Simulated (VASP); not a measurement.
# WS2 in VASP: single point with PBEsol+D4

Aim: the single point of WS2 with PBEsol+D4.

Program: VASP 6.6.1. These are calculated values, not measurements. Logs are shortened: lines on timing, memory, paths and dates and some standing lists are left out, and cuts for length are marked.

### 1 The cell of the first run

The cell holds a sheet with vacuum, 3 atoms: a = 3.131 Å, b = 3.131 Å, c = 30.080 Å, α = 90.00°, β = 90.00°, γ = 120.00°.

### 2 Single point, PBEsol+D4

Contents of INCAR:

```
PREC = Accurate
ENCUT = 400
EDIFF = 1E-6
ISMEAR = 0
SIGMA = 0.03
LREAL = F
LASPH = T
NELM = 120
ALGO = Normal
ISIF = 2
LWAVE = F
LCHARG = F
LDIPOL = T
IDIPOL = 3
DIPOL = 0.5 0.5 0.285
GGA = PS
IVDW = 13
NBANDS = 20
GGA_COMPAT = F
NELMDL = -8
```

Contents of KPOINTS:

```
Automatic mesh
0
Gamma
  12 12 1
```

Contents of POSCAR:

```
WS2
1.0
    3.1305377888      0.0000000000      0.0000000000
   -1.5652688944      2.7111252526      0.0000000000
    0.0000000000      0.0000000000     30.0800000023
S W
2 1
Direct
    0.6666666667      0.3333333333      0.2326986694
    0.6666666667      0.3333333333      0.3371151604
    0.3333333333      0.6666666667      0.2849069149
```

Potentials or basis: VASP PAW PBE potentials, release 64 (S, W_sv).

Started as:

```sh
cat potpaw_PBE.64/S/POTCAR potpaw_PBE.64/W_sv/POTCAR > POTCAR
mpirun -np 1 vasp_std > vasp.out
```

OUTCAR:

```text
PREC = Accurate
   ENCUT = 400
   EDIFF = 1E-6
   ISMEAR = 0
   LREAL = F
   LASPH = T
   NELM = 120
   ISIF = 2
   GGA = PS
   IVDW = 13
   NELMDL = -8

 ion  position               nearest neighbor table
   1  0.667  0.333  0.233-   3 2.39   3 2.39   3 2.39
   2  0.667  0.333  0.337-   3 2.39   3 2.39   3 2.39
   3  0.333  0.667  0.285-   1 2.39   2 2.39   1 2.39   2 2.39   1 2.39   2 2.39

  LATTYP: Found a hexagonal cell.
 ALAT       =     3.1305377888
 C/A-ratio  =     9.6085727219

  Lattice vectors:

 A1 = (   3.1305377888,   0.0000000000,   0.0000000000)
 A2 = (  -1.5652688944,   2.7111252526,   0.0000000000)
 A3 = (   0.0000000000,   0.0000000000,  30.0800000023)

Analysis of symmetry for initial positions (statically):
=====================================================================
 Subroutine PRICEL returns:
 Original cell was already a primitive cell.

 Routine SETGRP: Setting up the symmetry group for a
 hexagonal supercell.

 Subroutine GETGRP returns: Found 12 space group operations
 (whereof  6 operations were pure point group operations)
 out of a pool of 24 trial point group operations.

The static configuration has the point symmetry C_3v.
 The point group associated with its full space group is D_3h.

Analysis of symmetry for dynamics (positions and initial velocities):
=====================================================================
 Subroutine PRICEL returns:
 Original cell was already a primitive cell.

 Routine SETGRP: Setting up the symmetry group for a
 hexagonal supercell.

 Subroutine GETGRP returns: Found 12 space group operations
 (whereof  6 operations were pure point group operations)
 out of a pool of 24 trial point group operations.

The dynamic configuration has the point symmetry C_3v.
 The point group associated with its full space group is D_3h.

 Subroutine INISYM returns: Found 12 space group operations
 (whereof  6 operations are pure point group operations),
 and found     1 'primitive' translations

----------------------------------------------------------------------------------------

                                     Primitive cell

  volume of cell :     255.2974

  direct lattice vectors                    reciprocal lattice vectors
     3.130537789  0.000000000  0.000000000     0.319433934  0.184425268  0.000000000
    -1.565268894  2.711125253  0.000000000     0.000000000  0.368850535  0.000000000
     0.000000000  0.000000000 30.080000002     0.000000000  0.000000000  0.033244681

[... 85 lines left out ...]
   ISIF   =      2    stress and relaxation
   ISYM   =      2    0-nonsym 1-usesym 2-fastsym
   POTIM  = 0.5000    time-step for ionic-motion
   TEBEG  =    0.0;   TEEND  =   0.0 temperature during run
   PSTRESS=    0.0 pullay stress
   NELECT =      26.0000    total number of electrons
   NUPDOWN=      -1.0000    fix difference up-down
   EMIN   =  10.00;   EMAX   =-10.00  energy-range for DOS
   EFERMI =   0.00;   METHOD = LEGACY
   ISMEAR =     0;   SIGMA  =   0.03  broadening in eV -4-tet -1-fermi 0-gaus
   EFERMI_NEDOS =   21; number of points for ismear=-14 and -15
   IALGO  =     38    algorithm
   IMIX   =      4    mixing-type and parameters
     AMIX     =   0.40;   BMIX     =  1.00
     AMIX_MAG =   1.60;   BMIX_MAG =  1.00
  volume/ion in A,a.u.               =      85.10       574.28
  Fermi-wavevector in a.u.,A,eV,Ry     =   0.764511  1.444717  7.952296  0.584477
  Thomas-Fermi vector in A             =   1.864429
   LORBIT       =      0    0 simple, 1 ext, 2 COOP (PROOUT), +10 PAW based schemes
   GGA     = PS    functional components
   LHFCALC =     F    Hartree Fock is set to
   AEXX    =    0.0000 exact exchange contribution
   IVDW    =    13    specifies the selected vdW correction
   LEPSILON=     F    determine dielectric tensor
   LRPA    =     F    only Hartree local field effects (RPA)
 non-spin polarized calculation
 Gauss-broadening in eV      SIGMA  =   0.03
  energy-cutoff  :      400.00
  volume of cell :      255.30
 maximum number of plane-waves:      4669
   NGX = 11   NGY = 11   NGZ = 99

 dipolmoment           0.000000      0.000000     -0.000027 electrons x Angstroem

 number of electron      26.0000004 magnetization

 dipolmoment           0.000000      0.000000      0.000005 electrons x Angstroem

 Free energy of the ion-electron system (eV)
  ---------------------------------------------------
  ext. energy  EPLUGINS =         0.00000000
  ---------------------------------------------------
  free energy    TOTEN  =       -25.24454843 eV

  energy without entropy =      -25.24454843  energy(sigma->0) =      -25.24454843

 E-fermi :  -2.9108     XC(G=0):  -2.6308

 val. band max:       -3.0966650239   @ k =   0.3333   0.3333   0.0000
 cond. band min:      -1.0946671674   @ k =   0.1667   0.1667   0.0000
 fundamental gap:      2.0019978565
 Fermi energy:        -2.9108472042

 k-point     1 :       0.0000    0.0000    0.0000
  band No.  band energies     occupation
      1     -76.9834      2.00000
      2     -41.2746      2.00000
      3     -41.0616      2.00000
      4     -41.0616      2.00000
      5     -18.0442      2.00000
      6     -16.3489      2.00000
[... 426 lines left out ...]
     19       4.1472      0.00000
     20       6.2832      0.00000

------------------------ aborting loop because EDIFF is reached ----------------------------------------

 vacuum level on the upper side and lower side of the slab       (xc-potential included)        -0.007        -0.007

  DFT-D4 for vdW energy calculation

  Edisp (eV):   -0.52488

  FORCE on cell =-STRESS in cart. coord.  units (eV):
  Direction    XX          YY          ZZ          XY          YZ          ZX
  --------------------------------------------------------------------------------------
  -------------------------------------------------------------------------------------
  Total       0.04269     0.04269     0.04161     0.00000    -0.00000     0.00000
  in kB       0.26791     0.26791     0.26116     0.00000    -0.00000     0.00000
  external pressure =        0.27 kB  Pullay stress =        0.00 kB

 VOLUME and BASIS-vectors are now :
 -----------------------------------------------------------------------------
  energy-cutoff  :      400.00
  volume of cell :      255.30
      direct lattice vectors                 reciprocal lattice vectors
     3.130537789  0.000000000  0.000000000     0.319433934  0.184425268  0.000000000
    -1.565268894  2.711125253  0.000000000     0.000000000  0.368850535  0.000000000
     0.000000000  0.000000000 30.080000002     0.000000000  0.000000000  0.033244681

 POSITION                                       TOTAL-FORCE (eV/Angst)
 -----------------------------------------------------------------------------------
      1.56527      0.90371      6.99958        -0.000000     -0.000000     -0.018716
      1.56527      0.90371     10.14042         0.000000     -0.000000      0.018716
     -0.00000      1.80742      8.57000        -0.000000      0.000000      0.000000
 -----------------------------------------------------------------------------------
    total drift:                                0.000001     -0.000000      0.000237

  FREE ENERGIE OF THE ION-ELECTRON SYSTEM (eV)
  ---------------------------------------------------
  free  energy   TOTEN  =       -25.7694266175 eV

  energy  without entropy=      -25.7694266175  energy(sigma->0) =      -25.76942662

 vacuum level on the upper side and lower side of the slab         2.584         2.583
```

OSZICAR:

```text
N       E                     dE             d eps       ncg     rms          rms(c)
DAV:   1     0.162470446088E+03    0.16247E+03   -0.11843E+04   936   0.809E+02
DAV:   2    -0.109007741770E+02   -0.17337E+03   -0.16693E+03  1068   0.208E+02
DAV:   3    -0.262609200952E+02   -0.15360E+02   -0.15285E+02  1044   0.628E+01
[... 19 lines left out ...]
DAV:  23    -0.252445426986E+02   -0.88820E-05   -0.34603E-07   732   0.210E-03    0.351E-03
DAV:  24    -0.252445449567E+02   -0.22581E-05   -0.72099E-08   668   0.137E-03    0.262E-03
DAV:  25    -0.252445465249E+02   -0.15682E-05   -0.43721E-08   556   0.101E-03    0.672E-04
DAV:  26    -0.252445481346E+02   -0.16097E-05   -0.41662E-08   660   0.658E-04    0.117E-03
DAV:  27    -0.252445484257E+02   -0.29107E-06   -0.22239E-09   564   0.247E-04
   1 F= -.25769427E+02 E0= -.25769427E+02  d E =-.512414E-20
```

Wall time 2.7 min (1 thread of Intel Xeon 8481C, shared host); peak memory 0.27 GiB.

What came out:

- Free energy: -25.7694 eV
- Largest force: 0.019 eV/Å
- Band gap on the k mesh: 2.00 eV (least direct gap 2.01 eV)
- Dispersion energy per atom: -0.175 eV

Forces on the atoms (eV/Å):
```
S    0.000  0.000 -0.019
S    0.000  0.000  0.019
W    0.000  0.000  0.000
```

Caveat: the PAW data sets were made with another functional, which shifts forces and pressure a little; spin-orbit coupling is left out, which moves the levels of the heavy elements.
